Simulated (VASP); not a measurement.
# K (Cmcm) in VASP: a series of runs

Runs on K. Level: PBE. Tasks: single point.

Program: VASP 6.6.1. These are calculated values, not measurements. Logs are shortened: lines on timing, memory, paths and dates and some standing lists are left out, and cuts for length are marked.

**1. The cell of the first run**

Symmetry: Cmcm, No. 63, orthorhombic system. The conventional cell has a = 4.793 Å, b = 8.034 Å, c = 7.538 Å, α = 90.00°, β = 90.00°, γ = 90.00°.

**2. Single point, PBE (strain along c alone, the other axes held: -1.5 %, then relaxed in part)**

INCAR

```
SYSTEM = K
PREC = Accurate
ENCUT = 520
EDIFF = 1E-6
ISMEAR = 0
SIGMA = 0.1
LREAL = .FALSE.
LASPH = .TRUE.
NELM = 100
ALGO = Normal
ISIF = 2
LWAVE = .FALSE.
LCHARG = .FALSE.
GGA = PE
NBANDS = 26
```

KPOINTS

```
Automatic mesh
0
G
  10 6 6
  0 0 0
```

POSCAR

```
K
1.0
    4.7930905481      0.0000000000      0.0000000000
    0.0000000000      8.0336568041      0.0000000000
    0.0000000000      0.0000000000      7.5380355541
K
4
Direct
    0.5000000000      0.6777580757      0.2500000000
    0.5000000000      0.3222419243      0.7500000000
    0.0000000000      0.1777580757      0.2500000000
    0.0000000000      0.8222419243      0.7500000000
```

Potentials or basis: VASP PAW PBE potentials, release 64 (K_sv).

Run with:

```console
cat potpaw_PBE.64/K_sv/POTCAR > POTCAR
mpirun -np 1 vasp_std > vasp.out
```

OUTCAR:

```text
SYSTEM = K
   PREC = Accurate
   ENCUT = 520
   EDIFF = 1E-6
   ISMEAR = 0
   LREAL = .FALSE.
   LASPH = .TRUE.
   NELM = 100
   ISIF = 2
   GGA = PE

 ion  position               nearest neighbor table
   1  0.500  0.678  0.250-
   2  0.500  0.322  0.750-
   3  0.000  0.178  0.250-
   4  0.000  0.822  0.750-

  LATTYP: Found a simple orthorhombic cell.
 ALAT       =     4.7930905481
 B/A-ratio  =     1.5726879095
 C/A-ratio  =     1.6760911824

  Lattice vectors:

 A1 = (  -4.7930905481,   0.0000000000,   0.0000000000)
 A2 = (   0.0000000000,   0.0000000000,   7.5380355541)
 A3 = (   0.0000000000,   8.0336568041,   0.0000000000)

Analysis of symmetry for initial positions (statically):
=====================================================================
 Subroutine PRICEL returns following result:

  LATTYP: Found a base centered orthorhombic cell.
 ALAT       =     4.7930905481
 B/A-ratio  =     1.6760911824
 C/A-ratio  =     1.5726879095

  Lattice vectors:

 A1 = (   2.3965452741,  -4.0168284021,   0.0000000000)
 A2 = (   2.3965452741,   4.0168284020,   0.0000000000)
 A3 = (   0.0000000000,   0.0000000000,   7.5380355541)

   2 primitive cells build up your supercell.

 Routine SETGRP: Setting up the symmetry group for a
 simple orthorhombic supercell.

 Subroutine GETGRP returns: Found  8 space group operations
 (whereof  4 operations were pure point group operations)
 out of a pool of  8 trial point group operations.

The static configuration has the point symmetry C_2h.
 The point group associated with its full space group is D_2h.

Analysis of symmetry for dynamics (positions and initial velocities):
=====================================================================
 Subroutine PRICEL returns following result:

  LATTYP: Found a base centered orthorhombic cell.
 ALAT       =     4.7930905481
 B/A-ratio  =     1.6760911824
 C/A-ratio  =     1.5726879095

  Lattice vectors:

 A1 = (   2.3965452741,  -4.0168284021,   0.0000000000)
 A2 = (   2.3965452741,   4.0168284020,   0.0000000000)
 A3 = (   0.0000000000,   0.0000000000,   7.5380355541)

   2 primitive cells build up your supercell.

 Routine SETGRP: Setting up the symmetry group for a
 simple orthorhombic supercell.

 Subroutine GETGRP returns: Found  8 space group operations
 (whereof  4 operations were pure point group operations)
 out of a pool of  8 trial point group operations.

The dynamic configuration has the point symmetry C_2h.
 The point group associated with its full space group is D_2h.

 Subroutine INISYM returns: Found  8 space group operations
 (whereof  4 operations are pure point group operations),
 and found     2 'primitive' translations

----------------------------------------------------------------------------------------

                                     Primitive cell

  volume of cell :     145.1300

  direct lattice vectors                    reciprocal lattice vectors
     2.396545274 -4.016828402  0.000000000     0.208633655 -0.124476316  0.000000000
     2.396545274  4.016828402  0.000000000     0.208633655  0.124476316  0.000000000
     0.000000000  0.000000000  7.538035554     0.000000000  0.000000000  0.132660558

  length of vectors
     4.677428745  4.677428745  7.538035554     0.242945169  0.242945169  0.132660558

  position of ions in fractional coordinates (direct lattice)
     0.822241924  0.177758076  0.250000000
     0.177758076  0.822241924  0.750000000

  ion indices of the primitive-cell ions
   primitive index   ion index
                 1           1
                 2           2

----------------------------------------------------------------------------------------

 KPOINTS: Automatic mesh

Automatic generation of k-mesh.
 Grid dimensions read from file:
 generate k-points for:   10    6    6

 Generating k-lattice:

  Cartesian coordinates                     Fractional coordinates (reciprocal lattice)
     0.020863366  0.000000000  0.000000000     0.100000000  0.000000000  0.000000000
     0.000000000  0.020746053  0.000000000     0.000000000  0.166666667  0.000000000
     0.000000000  0.000000000  0.022110093     0.000000000  0.000000000  0.166666667

  Length of vectors
     0.020863366  0.020746053  0.022110093

  Shift w.r.t. Gamma in fractional coordinates (k-lattice)
     0.000000000  0.000000000  0.000000000

 Subroutine IBZKPT returns following result:
 ===========================================

 Found     96 irreducible k-points:

 Following reciprocal coordinates:
            Coordinates               Weight
  0.000000  0.000000  0.000000      1.000000
  0.100000  0.000000  0.000000      2.000000
  0.200000  0.000000  0.000000      2.000000
  0.300000  0.000000  0.000000      2.000000
  0.400000  0.000000  0.000000      2.000000
  0.500000  0.000000  0.000000      1.000000
[... 16 lines left out ...]
  0.400000  0.500000  0.000000      2.000000
  0.500000  0.500000  0.000000      1.000000
 [... further k-points ...]
   k-points           NKPTS =     96   k-points in BZ     NKDIM =     96   number of bands    NBANDS=     26
   number of dos      NEDOS =    301   number of ions     NIONS =      4
   total plane-waves  NPLWV = 120960
   dimension x,y,z NGX =    36 NGY =   60 NGZ =   56
   dimension x,y,z NGXF=    72 NGYF=  120 NGZF=  112
   ions per type =               4
   NGX,Y,Z   is equivalent  to a cutoff of  12.49, 12.42, 12.35 a.u.
   NGXF,Y,Z  is equivalent  to a cutoff of  24.97, 24.83, 24.70 a.u.
 SYSTEM =  K
   PREC   = accura    normal or accurate (medium, high low for compatibility)
   ISTART =      0    job   : 0-new  1-cont  2-samecut
   ICHARG =      2    charge: 1-file 2-atom 10-const
   ISPIN  =      1    spin polarized calculation?
   LNONCOLLINEAR =      F non collinear calculations
   LSORBIT =      F    spin-orbit coupling
   LASPH  =      T    aspherical Exc in radial PAW
   ENCUT  =  520.0 eV  38.22 Ry    6.18 a.u.   8.91 14.94 14.02*2*pi/ulx,y,z
   NELM   =    100;   NELMIN=  2; NELMDL= -5     # of ELM steps
   EDIFF  = 0.1E-05   stopping-criterion for ELM
   LREAL  =      F    real-space projection
[... 7 lines left out ...]
   TEBEG  =    0.0;   TEEND  =   0.0 temperature during run
   PSTRESS=    0.0 pullay stress
   NELECT =      36.0000    total number of electrons
   NUPDOWN=      -1.0000    fix difference up-down
   EMIN   =  10.00;   EMAX   =-10.00  energy-range for DOS
   EFERMI =   0.00;   METHOD = LEGACY
   ISMEAR =     0;   SIGMA  =   0.10  broadening in eV -4-tet -1-fermi 0-gaus
   EFERMI_NEDOS =   21; number of points for ismear=-14 and -15
   IALGO  =     38    algorithm
   IMIX   =      4    mixing-type and parameters
     AMIX     =   0.40;   BMIX     =  1.00
     AMIX_MAG =   1.60;   BMIX_MAG =  1.00
  volume/ion in A,a.u.               =      72.56       489.69
  Fermi-wavevector in a.u.,A,eV,Ry     =   0.816419  1.542809  9.068835  0.666541
  Thomas-Fermi vector in A             =   1.926684
   LORBIT       =      0    0 simple, 1 ext, 2 COOP (PROOUT), +10 PAW based schemes
   GGA     = PE    functional components
   LHFCALC =     F    Hartree Fock is set to
   AEXX    =    0.0000 exact exchange contribution
   IVDW    =     0    specifies the selected vdW correction
   LEPSILON=     F    determine dielectric tensor
   LRPA    =     F    only Hartree local field effects (RPA)
 non-spin polarized calculation
 Gauss-broadening in eV      SIGMA  =   0.10
  energy-cutoff  :      520.00
  volume of cell :      290.26
 maximum number of plane-waves:      7848
 NGX is ok and might be reduce to    36

 number of electron      36.0000001 magnetization

 Free energy of the ion-electron system (eV)
  ---------------------------------------------------
  ext. energy  EPLUGINS =         0.00000000
  ---------------------------------------------------
  free energy    TOTEN  =        -4.20005294 eV

  energy without entropy =       -4.18873312  energy(sigma->0) =       -4.19439303

 E-fermi :  -0.0874     XC(G=0):  -5.6829

 val. band max:       -0.0911981591   @ k =   0.4000   0.3333   0.0000
 cond. band min:      -0.0765766215   @ k =   0.0000   0.3333   0.1667
 fundamental gap:      0.0146215377
 Fermi energy:        -0.0874478806

 k-point     1 :       0.0000    0.0000    0.0000
  band No.  band energies     occupation
      1     -32.2088      2.00000
      2     -32.2050      2.00000
      3     -32.2044      2.00000
      4     -32.2029      2.00000
      5     -15.7316      2.00000
      6     -15.7216      2.00000
[... 18 lines left out ...]
     25       2.8203      0.00000
     26       3.7525      0.00000

 k-point     2 :       0.1000    0.0000    0.0000
  band No.  band energies     occupation
      1     -32.2086      2.00000
      2     -32.2049      2.00000
      3     -32.2044      2.00000
      4     -32.2030      2.00000
      5     -15.7298      2.00000
      6     -15.7201      2.00000
[... 18 lines left out ...]
     25       2.8480      0.00000
     26       3.4873      0.00000

 k-point     3 :       0.2000    0.0000    0.0000
  band No.  band energies     occupation
      1     -32.2079      2.00000
      2     -32.2046      2.00000
      3     -32.2042      2.00000
      4     -32.2032      2.00000
      5     -15.7248      2.00000
      6     -15.7160      2.00000
[... 18 lines left out ...]
     25       2.9249      0.00000
     26       2.9295      0.00000

 k-point     4 :       0.3000    0.0000    0.0000
  band No.  band energies     occupation
      1     -32.2070      2.00000
      2     -32.2043      2.00000
      3     -32.2039      2.00000
      4     -32.2035      2.00000
      5     -15.7171      2.00000
      6     -15.7110      2.00000
[... 18 lines left out ...]
     25       2.5660      0.00000
     26       2.6319      0.00000

 k-point     5 :       0.4000    0.0000    0.0000
  band No.  band energies     occupation
      1     -32.2059      2.00000
      2     -32.2041      2.00000
      3     -32.2040      2.00000
      4     -32.2038      2.00000
      5     -15.7087      2.00000
      6     -15.7079      2.00000
[... 18 lines left out ...]
     25       2.5242      0.00000
     26       2.6284      0.00000

 k-point     6 :       0.5000    0.0000    0.0000
  band No.  band energies     occupation
      1     -32.2049      2.00000
      2     -32.2049      2.00000
      3     -32.2038      2.00000
      4     -32.2038      2.00000
      5     -15.7056      2.00000
      6     -15.7056      2.00000
[... 427 lines left out ...]
 k-point    21 :       0.2000    0.5000    0.0000
  band No.  band energies     occupation
      1     -32.2064      2.00000
      2     -32.2064      2.00000
      3     -32.2036      2.00000
      4     -32.2036      2.00000
      5     -15.7139      2.00000
      6     -15.7139      2.00000
[... 18 lines left out ...]
     25       2.7181      0.00000
     26       2.7181      0.00000

 k-point    22 :       0.3000    0.5000    0.0000
  band No.  band energies     occupation
      1     -32.2058      2.00000
      2     -32.2058      2.00000
      3     -32.2036      2.00000
      4     -32.2036      2.00000
      5     -15.7086      2.00000
      6     -15.7086      2.00000
[... 18 lines left out ...]
     25       2.7192      0.00000
     26       2.7605      0.00000

 k-point    23 :       0.4000    0.5000    0.0000
  band No.  band energies     occupation
      1     -32.2052      2.00000
      2     -32.2052      2.00000
      3     -32.2037      2.00000
      4     -32.2037      2.00000
      5     -15.7157      2.00000
      6     -15.7157      2.00000
[... 18 lines left out ...]
     25       2.4182      0.00000
     26       2.4182      0.00000

 k-point    24 :       0.5000    0.5000    0.0000
  band No.  band energies     occupation
      1     -32.2049      2.00000
      2     -32.2049      2.00000
      3     -32.2038      2.00000
      4     -32.2038      2.00000
      5     -15.7184      2.00000
      6     -15.7184      2.00000
[... 18 lines left out ...]
     25       2.1811      0.00000
     26       2.1811      0.00000

 [... further k-points ...]

------------------------ aborting loop because EDIFF is reached ----------------------------------------

  FORCE on cell =-STRESS in cart. coord.  units (eV):
  Direction    XX          YY          ZZ          XY          YZ          ZX
  --------------------------------------------------------------------------------------
  -------------------------------------------------------------------------------------
  Total        0.0495895      0.0309760      0.2373336      0.0000000     -0.0000000      0.0000000
  in kB        0.2737241      0.1709813      1.3100345      0.0000000     -0.0000000      0.0000000
  external PRESSURE =       0.5849133 kB  Pullay stress =       0.0000000 kB

 VOLUME and BASIS-vectors are now :
 -----------------------------------------------------------------------------
  energy-cutoff  :      520.00
  volume of cell :      290.26
      direct lattice vectors                 reciprocal lattice vectors
     4.793090548  0.000000000  0.000000000     0.208633655  0.000000000  0.000000000
     0.000000000  8.033656804  0.000000000     0.000000000  0.124476316  0.000000000
     0.000000000  0.000000000  7.538035554     0.000000000  0.000000000  0.132660558

 POSITION                                       TOTAL-FORCE (eV/Angst)
 -----------------------------------------------------------------------------------
      2.39655      5.44488      1.88451        -0.000000     -0.003368     -0.000000
      2.39655      2.58878      5.65353         0.000000      0.003368      0.000000
      0.00000      1.42805      1.88451         0.000000     -0.003368     -0.000000
      0.00000      6.60561      5.65353         0.000000      0.003368      0.000000
 -----------------------------------------------------------------------------------
    total drift:                                0.000000      0.000000      0.000000

  FREE ENERGIE OF THE ION-ELECTRON SYSTEM (eV)
  ---------------------------------------------------
  free  energy   TOTEN  =        -4.2000529371 eV

  energy  without entropy=       -4.1887331166  energy(sigma->0) =       -4.19439303
```

Wall time 4.1 min (1 thread of Intel Xeon 6975P-C (Granite Rapids), shared host); peak memory 0.67 GiB.

What came out:

```yaml
Free_energy: -4.2001 eV
Pressure: 0.1 GPa
Largest_force: 0.003 eV/Å
Band_gap_on_the_k_mesh: zero (bands 18 and 19 overlap by 1.53 eV)
```

Forces on the atoms (eV/Å):
```
K    0.000 -0.003  0.000
K    0.000  0.003  0.000
K    0.000 -0.003  0.000
K    0.000  0.003  0.000
```

Stress tensor (GPa, compression positive):
```
0.03 0.00 0.00
0.00 0.02 0.00
0.00 0.00 0.13
```

Caveat: the cell differs from its parent crystal (strain along c alone, the other axes held: -1.5 %, then relaxed in part).

**3. Single point, PBE (biaxial strain in the a-b plane: -1.5 %, then relaxed in part)**

INCAR

```
SYSTEM = K
ALGO = Fast
EDIFF = 1E-6
ENCUT = 520
GGA = PE
ISIF = 2
ISMEAR = 0
LASPH = .TRUE.
LCHARG = .FALSE.
LREAL = .FALSE.
LWAVE = .FALSE.
NBANDS = 26
NELM = 80
PREC = Accurate
SIGMA = 0.1
```

KPOINTS

```
k-points
0
G
  10 6 6
  0 0 0
```

POSCAR

```
K
1.0
    4.7211942924      0.0000000000      0.0000000000
    0.0000000000      7.9131521239      0.0000000000
    0.0000000000      0.0000000000      7.7217036463
K
4
Direct
    0.5000000000      0.6777580554      0.2500000000
    0.5000000000      0.3222419446      0.7500000000
    0.0000000000      0.1777580554      0.2500000000
    0.0000000000      0.8222419446      0.7500000000
```

Potentials or basis: VASP PAW PBE potentials, release 64 (K_sv).

Run with:

```console
cat potpaw_PBE.64/K_sv/POTCAR > POTCAR
mpirun -np 1 vasp_std > vasp.out
```

OUTCAR:

```text
SYSTEM = K
   EDIFF = 1E-6
   ENCUT = 520
   GGA = PE
   ISIF = 2
   ISMEAR = 0
   LASPH = .TRUE.
   LREAL = .FALSE.
   NELM = 80
   PREC = Accurate

 ion  position               nearest neighbor table
   1  0.500  0.678  0.250-
   2  0.500  0.322  0.750-
   3  0.000  0.178  0.250-
   4  0.000  0.822  0.750-

[... 918 lines left out ...]
------------------------ aborting loop because EDIFF is reached ----------------------------------------

  FORCE on cell =-STRESS in cart. coord.  units (eV):
  Direction    XX          YY          ZZ          XY          YZ          ZX
  --------------------------------------------------------------------------------------
  -------------------------------------------------------------------------------------
  Total        0.2008707      0.2360049      0.0277594      0.0000000      0.0000000      0.0000000
  in kB        1.1156107      1.3107414      0.1541723      0.0000000      0.0000000      0.0000000
  external PRESSURE =       0.8601748 kB  Pullay stress =       0.0000000 kB

 VOLUME and BASIS-vectors are now :
 -----------------------------------------------------------------------------
  energy-cutoff  :      520.00
  volume of cell :      288.48
      direct lattice vectors                 reciprocal lattice vectors
     4.721194292  0.000000000  0.000000000     0.211810813  0.000000000  0.000000000
     0.000000000  7.913152124  0.000000000     0.000000000  0.126371891  0.000000000
     0.000000000  0.000000000  7.721703646     0.000000000  0.000000000  0.129505100

 POSITION                                       TOTAL-FORCE (eV/Angst)
 -----------------------------------------------------------------------------------
      2.36060      5.36320      1.93043         0.000000     -0.002192      0.000000
      2.36060      2.54995      5.79128        -0.000000      0.002192      0.000000
      0.00000      1.40663      1.93043         0.000000     -0.002192     -0.000000
      0.00000      6.50653      5.79128         0.000000      0.002192      0.000000
 -----------------------------------------------------------------------------------
    total drift:                                0.000000      0.000000      0.000000

  FREE ENERGIE OF THE ION-ELECTRON SYSTEM (eV)
  ---------------------------------------------------
  free  energy   TOTEN  =        -4.1992794472 eV

  energy  without entropy=       -4.1869881089  energy(sigma->0) =       -4.19313378
```

OSZICAR:

```text
N       E                     dE             d eps       ncg     rms          rms(c)
DAV:   1     0.257522421760E+03    0.25752E+03   -0.15278E+04  5072   0.110E+03
DAV:   2     0.169909263759E+02   -0.24053E+03   -0.23695E+03  5846   0.320E+02
DAV:   3    -0.316031957103E+01   -0.20151E+02   -0.19965E+02  7914   0.690E+01
DAV:   4    -0.414845015822E+01   -0.98813E+00   -0.98601E+00  7004   0.147E+01
DAV:   5    -0.419674756747E+01   -0.48297E-01   -0.48288E-01  7298   0.253E+00    0.407E+00
RMM:   6    -0.419735524763E+01   -0.60768E-03   -0.11122E-02  6354   0.615E-01    0.253E+00
RMM:   7    -0.419865692071E+01   -0.13017E-02   -0.13649E-02  6584   0.621E-01    0.116E-01
RMM:   8    -0.419910795668E+01   -0.45104E-03   -0.30677E-03  7339   0.291E-01    0.505E-02
RMM:   9    -0.419923244964E+01   -0.12449E-03   -0.65524E-04  8751   0.113E-01    0.320E-02
RMM:  10    -0.419926208049E+01   -0.29631E-04   -0.20603E-04  9388   0.534E-02    0.149E-02
RMM:  11    -0.419927167525E+01   -0.95948E-05   -0.92516E-05  9174   0.332E-02    0.745E-03
RMM:  12    -0.419927513395E+01   -0.34587E-05   -0.34498E-05  8470   0.217E-02    0.108E-02
RMM:  13    -0.419927728633E+01   -0.21524E-05   -0.16108E-05  7643   0.150E-02    0.679E-03
RMM:  14    -0.419927885649E+01   -0.15702E-05   -0.83432E-06  6558   0.106E-02    0.390E-03
RMM:  15    -0.419927944717E+01   -0.59067E-06   -0.50563E-06  5562   0.785E-03
   1 F= -.41992794E+01 E0= -.41931338E+01  d E =-.122913E-01
```

Run time: 6.6 min. Hardware: 1 thread of Intel Xeon 6975P-C (Granite Rapids), shared host; peak memory 0.7 GiB.

What came out:

```
Free energy            : -4.1993 eV
Pressure               : 0.1 GPa
Band gap on the k mesh : zero (bands 18 and 19 overlap by 1.62 eV)
```

Forces in eV/Å, atoms in the order of the input:
```
K    0.000 -0.002  0.000
K    0.000  0.002  0.000
K    0.000 -0.002  0.000
K    0.000  0.002  0.000
```

Caveat: the cell differs from its parent crystal (biaxial strain in the a-b plane: -1.5 %, then relaxed in part).

The gap in the log of VASP goes by the Fermi energy; the results here count the filled bands.